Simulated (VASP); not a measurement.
# Ag in VASP: single point with PBE

Aim: the single point of Ag with PBE.

All numbers are computed with VASP 6.6.1; they aren't measurements. Logs are shortened: lines on timing, memory, paths and dates and some standing lists are left out, and cuts for length are marked.

## (1) The cell of the first run

The cell holds a slab with vacuum, 4 atoms: a = 2.936 Å, b = 2.936 Å, c = 28.534 Å, α = 90.00°, β = 90.00°, γ = 120.00°.

## (2) Single point, PBE

Contents of INCAR:

```
  PREC = Accurate
  ENCUT = 400
  EDIFF = 1E-6
  ISMEAR = 1
  SIGMA = 0.1
  LREAL = F
  LASPH = T
  NELM = 120
  ALGO = Normal
  ISIF = 2
  LWAVE = F
  LCHARG = F
  LDIPOL = T
  IDIPOL = 3
  DIPOL = 0.5 0.5 0.659
  GGA = PE
  NBANDS = 30
  GGA_COMPAT = F
  NELMDL = -8
```

Contents of KPOINTS:

```
regular mesh
0
Gamma
  15 15 1
```

Contents of POSCAR:

```
Ag
1.0
    2.9361876873      0.0000000000      0.0000000000
   -1.4680938437      2.5428131275      0.0000000000
    0.0000000000      0.0000000000     28.5339259367
Ag
4
Direct
    0.0000000000      1.0000000000      0.5319224333
    0.6666666667      0.3333333333      0.6173761164
    0.3333333333      0.6666666667      0.7014862086
    0.0000000000      1.0000000000      0.7852957606
```

Potentials or basis: VASP PAW PBE potentials, release 64 (Ag).

Started as:

```console
$ cat potpaw_PBE.64/Ag/POTCAR > POTCAR
$ mpirun -np 1 vasp_std > vasp.out
```

OUTCAR:

```text
PREC = Accurate
   ENCUT = 400
   EDIFF = 1E-6
   ISMEAR = 1
   LREAL = F
   LASPH = T
   NELM = 120
   ISIF = 2
   GGA = PE
   NELMDL = -8

 ion  position               nearest neighbor table
   1  0.000  0.000  0.532-   2 2.97   2 2.97   2 2.97
   2  0.667  0.333  0.617-   3 2.94   3 2.94   3 2.94   1 2.97   1 2.97   1 2.97
   3  0.333  0.667  0.701-   4 2.93   4 2.93   4 2.93   2 2.94   2 2.94   2 2.94
   4  0.000  0.000  0.785-   3 2.93   3 2.93   3 2.93

  LATTYP: Found a hexagonal cell.
 ALAT       =     2.9361876873
 C/A-ratio  =     9.7180183883

  Lattice vectors:

 A1 = (   2.9361876873,   0.0000000000,   0.0000000000)
 A2 = (  -1.4680938437,   2.5428131275,   0.0000000000)
 A3 = (   0.0000000000,   0.0000000000,  28.5339259367)

Analysis of symmetry for initial positions (statically):
=====================================================================
 Subroutine PRICEL returns:
 Original cell was already a primitive cell.

 Routine SETGRP: Setting up the symmetry group for a
 hexagonal supercell.

 Subroutine GETGRP returns: Found  6 space group operations
 (whereof  6 operations were pure point group operations)
 out of a pool of 24 trial point group operations.

The static configuration has the point symmetry C_3v.

Analysis of symmetry for dynamics (positions and initial velocities):
=====================================================================
 Subroutine PRICEL returns:
 Original cell was already a primitive cell.

 Routine SETGRP: Setting up the symmetry group for a
 hexagonal supercell.

 Subroutine GETGRP returns: Found  6 space group operations
 (whereof  6 operations were pure point group operations)
 out of a pool of 24 trial point group operations.

The dynamic configuration has the point symmetry C_3v.

 Subroutine INISYM returns: Found  6 space group operations
 (whereof  6 operations are pure point group operations),
 and found     1 'primitive' translations

----------------------------------------------------------------------------------------

                                     Primitive cell

  volume of cell :     213.0393

  direct lattice vectors                    reciprocal lattice vectors
     2.936187687  0.000000000  0.000000000     0.340577683  0.196632617  0.000000000
    -1.468093844  2.542813128  0.000000000     0.000000000  0.393265234  0.000000000
     0.000000000  0.000000000 28.533925937     0.000000000  0.000000000  0.035046001

  length of vectors
     2.936187687  2.936187687 28.533925937     0.393265234  0.393265234  0.035046001

  position of ions in fractional coordinates (direct lattice)
     0.000000000  0.000000000  0.531922433
     0.666666667  0.333333333  0.617376116
     0.333333333  0.666666667  0.701486209
     0.000000000  0.000000000  0.785295761

  ion indices of the primitive-cell ions
   primitive index   ion index
                 1           1
                 2           2
                 3           3
                 4           4

----------------------------------------------------------------------------------------

 KPOINTS: regular mesh

Automatic generation of k-mesh.
 Grid dimensions read from file:
 generate k-points for:   15   15    1

 Generating k-lattice:

  Cartesian coordinates                     Fractional coordinates (reciprocal lattice)
     0.022705179  0.013108841  0.000000000     0.066666667  0.000000000  0.000000000
     0.000000000  0.026217682  0.000000000     0.000000000  0.066666667  0.000000000
     0.000000000  0.000000000  0.035046001     0.000000000  0.000000000  1.000000000

  Length of vectors
     0.026217682  0.026217682  0.035046001

  Shift w.r.t. Gamma in fractional coordinates (k-lattice)
     0.000000000  0.000000000  0.000000000

 Subroutine IBZKPT returns following result:
 ===========================================

 Found     27 irreducible k-points:

 Following reciprocal coordinates:
            Coordinates               Weight
  0.000000  0.000000  0.000000      1.000000
  0.066667  0.000000  0.000000      6.000000
  0.133333  0.000000  0.000000      6.000000
  0.200000  0.000000  0.000000      6.000000
  0.266667  0.000000  0.000000      6.000000
  0.333333  0.000000  0.000000      6.000000
[... 16 lines left out ...]
  0.333333  0.200000  0.000000     12.000000
  0.400000  0.200000  0.000000      6.000000
 [... further k-points ...]
   k-points           NKPTS =     27   k-points in BZ     NKDIM =     27   number of bands    NBANDS=     30
   number of dos      NEDOS =    301   number of ions     NIONS =      4
   total plane-waves  NPLWV =  76800
   dimension x,y,z NGX =    20 NGY =   20 NGZ =  192
   dimension x,y,z NGXF=    40 NGYF=   40 NGZF=  384
   ions per type =               4
   NGX,Y,Z   is equivalent  to a cutoff of  11.32, 11.32, 11.19 a.u.
   NGXF,Y,Z  is equivalent  to a cutoff of  22.65, 22.65, 22.37 a.u.
 SYSTEM =  unknown system
   PREC   = accura    normal or accurate (medium, high low for compatibility)
   ISTART =      0    job   : 0-new  1-cont  2-samecut
   ICHARG =      2    charge: 1-file 2-atom 10-const
   ISPIN  =      1    spin polarized calculation?
   LNONCOLLINEAR =      F non collinear calculations
   LSORBIT =      F    spin-orbit coupling
   LASPH  =      T    aspherical Exc in radial PAW
   ENCUT  =  400.0 eV  29.40 Ry    5.42 a.u.   4.79  4.79 46.53*2*pi/ulx,y,z
   NELM   =    120;   NELMIN=  2; NELMDL= -8     # of ELM steps
   EDIFF  = 0.1E-05   stopping-criterion for ELM
   LREAL  =      F    real-space projection
   EDIFFG = 0.1E-04   stopping-criterion for IOM
   NSW    =      0    number of steps for IOM
   IBRION =     -1    ionic relax: 0-MD 1-quasi-New 2-CG
   NFREE  =      0    steps in history (QN), initial steepest desc. (CG)
   ISIF   =      2    stress and relaxation
   ISYM   =      2    0-nonsym 1-usesym 2-fastsym
   POTIM  = 0.5000    time-step for ionic-motion
   TEBEG  =    0.0;   TEEND  =   0.0 temperature during run
   PSTRESS=    0.0 pullay stress
   NELECT =      44.0000    total number of electrons
   NUPDOWN=      -1.0000    fix difference up-down
   EMIN   =  10.00;   EMAX   =-10.00  energy-range for DOS
   EFERMI =   0.00;   METHOD = LEGACY
   ISMEAR =     1;   SIGMA  =   0.10  broadening in eV -4-tet -1-fermi 0-gaus
   EFERMI_NEDOS =   21; number of points for ismear=-14 and -15
   IALGO  =     38    algorithm
   IMIX   =      4    mixing-type and parameters
     AMIX     =   0.40;   BMIX     =  1.00
     AMIX_MAG =   1.60;   BMIX_MAG =  1.00
  volume/ion in A,a.u.               =      53.26       359.42
  Fermi-wavevector in a.u.,A,eV,Ry     =   0.967696  1.828681 12.740990  0.936436
  Thomas-Fermi vector in A             =   2.097604
   LORBIT       =      0    0 simple, 1 ext, 2 COOP (PROOUT), +10 PAW based schemes
   GGA     = PE    functional components
   LHFCALC =     F    Hartree Fock is set to
   AEXX    =    0.0000 exact exchange contribution
   IVDW    =     0    specifies the selected vdW correction
   LEPSILON=     F    determine dielectric tensor
   LRPA    =     F    only Hartree local field effects (RPA)
 non-spin polarized calculation
 Methfessel and Paxton  Order N= 1 SIGMA  =   0.10
  energy-cutoff  :      400.00
  volume of cell :      213.04
 maximum number of plane-waves:      3892
 NGX is ok and might be reduce to    20

 dipolmoment           0.000000      0.000000      0.003828 electrons x Angstroem

 number of electron      43.9999985 magnetization

 dipolmoment           0.000000      0.000000     -0.000859 electrons x Angstroem

 Free energy of the ion-electron system (eV)
  ---------------------------------------------------
  ext. energy  EPLUGINS =         0.00000000
  ---------------------------------------------------
  free energy    TOTEN  =       -10.16393870 eV

  energy without entropy =      -10.15988510  energy(sigma->0) =      -10.16258750

 E-fermi :  -0.3002     XC(G=0):  -4.6182

 val. band max:       -0.3044292016   @ k =   0.2000   0.2000   0.0000
 cond. band min:      -0.2599743260   @ k =   0.2667   0.1333   0.0000
 fundamental gap:      0.0444548756
 Fermi energy:        -0.3001595833

 k-point     1 :       0.0000    0.0000    0.0000
  band No.  band energies     occupation
      1      -7.4344      2.00000
      2      -6.5805      2.00000
      3      -6.2918      2.00000
      4      -6.1301      2.00000
      5      -5.0341      2.00000
      6      -5.0015      2.00000
[... 22 lines left out ...]
     29       4.7402      0.00000
     30       5.8578      0.00000

 k-point     2 :       0.0667    0.0000    0.0000
  band No.  band energies     occupation
      1      -7.3178      2.00000
      2      -6.4794      2.00000
      3      -6.2079      2.00000
      4      -6.0436      2.00000
      5      -5.0586      2.00000
      6      -5.0342      2.00000
[... 22 lines left out ...]
     29       4.8323      0.00000
     30       5.9552      0.00000

 k-point     3 :       0.1333    0.0000    0.0000
  band No.  band energies     occupation
      1      -6.9882      2.00000
      2      -6.2206      2.00000
      3      -5.9811      2.00000
      4      -5.8237      2.00000
      5      -5.2194      2.00000
      6      -5.1155      2.00000
[... 22 lines left out ...]
     29       5.1123      0.00000
     30       6.2500      0.00000

 k-point     4 :       0.2000    0.0000    0.0000
  band No.  band energies     occupation
      1      -6.5367      2.00000
      2      -5.9895      2.00000
      3      -5.7588      2.00000
      4      -5.6006      2.00000
      5      -5.3603      2.00000
      6      -5.1943      2.00000
[... 616 lines left out ...]
     29       7.1138      0.00000
     30       7.7652      0.00000

 k-point    23 :       0.3333    0.2000    0.0000
  band No.  band energies     occupation
      1      -5.9993      2.00000
      2      -5.8743      2.00000
      3      -5.8218      2.00000
      4      -5.5448      2.00000
      5      -5.3767      2.00000
      6      -5.3409      2.00000
[... 22 lines left out ...]
     29       7.0610      0.00000
     30       7.7986      0.00000

 k-point    24 :       0.4000    0.2000    0.0000
  band No.  band energies     occupation
      1      -6.0303      2.00000
      2      -5.8769      2.00000
      3      -5.8477      2.00000
      4      -5.5477      2.00000
      5      -5.4134      2.00000
      6      -5.3638      2.00000
[... 22 lines left out ...]
     29       6.6217      0.00000
     30       7.5669      0.00000

 [... further k-points ...]

------------------------ aborting loop because EDIFF is reached ----------------------------------------

 vacuum level on the upper side and lower side of the slab       (xc-potential included)        -0.109        -0.090

  FORCE on cell =-STRESS in cart. coord.  units (eV):
  Direction    XX          YY          ZZ          XY          YZ          ZX
  --------------------------------------------------------------------------------------
  -------------------------------------------------------------------------------------
  Total       -1.4269661     -1.4269661     -0.7786919      0.0000000     -0.0000000      0.0000000
  in kB      -10.7315995    -10.7315995     -5.8562073      0.0000000     -0.0000000      0.0000000
  external PRESSURE =      -9.1064688 kB  Pullay stress =       0.0000000 kB

 VOLUME and BASIS-vectors are now :
 -----------------------------------------------------------------------------
  energy-cutoff  :      400.00
  volume of cell :      213.04
      direct lattice vectors                 reciprocal lattice vectors
     2.936187687  0.000000000  0.000000000     0.340577683  0.196632617  0.000000000
    -1.468093844  2.542813128  0.000000000     0.000000000  0.393265234  0.000000000
     0.000000000  0.000000000 28.533925937     0.000000000  0.000000000  0.035046001

 POSITION                                       TOTAL-FORCE (eV/Angst)
 -----------------------------------------------------------------------------------
      0.00000      0.00000     15.17784         0.000000     -0.000000      0.156705
      1.46809      0.84760     17.61616         0.000000     -0.000000     -0.118773
     -0.00000      1.69521     20.01616        -0.000000      0.000000      0.010430
      0.00000      0.00000     22.40757         0.000000     -0.000000     -0.048362
 -----------------------------------------------------------------------------------
    total drift:                               -0.000000      0.000000     -0.000855

  FREE ENERGIE OF THE ION-ELECTRON SYSTEM (eV)
  ---------------------------------------------------
  free  energy   TOTEN  =       -10.1639386986 eV

  energy  without entropy=      -10.1598851015  energy(sigma->0) =      -10.16258750

 vacuum level on the upper side and lower side of the slab         4.028         4.048
```

It took 3 min on 1 thread of Intel Xeon 8481C, shared host; peak memory 0.3 GiB.

Results:

```yaml
Free_energy: -10.1639 eV
Largest_force: 0.157 eV/Å
Band_gap_on_the_k_mesh: zero (bands 22 and 23 overlap by 6.42 eV)
```

Forces on the atoms (eV/Å):
```
Ag   0.000  0.000  0.157
Ag   0.000  0.000 -0.119
Ag   0.000  0.000  0.010
Ag   0.000  0.000 -0.048
```

Levels at points of the mesh, in eV from the Fermi level:
```csv
k point,band 18,band 19,band 20,band 21,band 22,band 23,band 24,band 25,band 26,band 27
"(0.00, 0.00, 0.00)",-3.59,-3.29,-3.26,-3.26,-3.09,-3.09,-0.95,0.29,3.95,4.21
```

The gap in the log of VASP goes by the Fermi energy; the results here count the filled bands.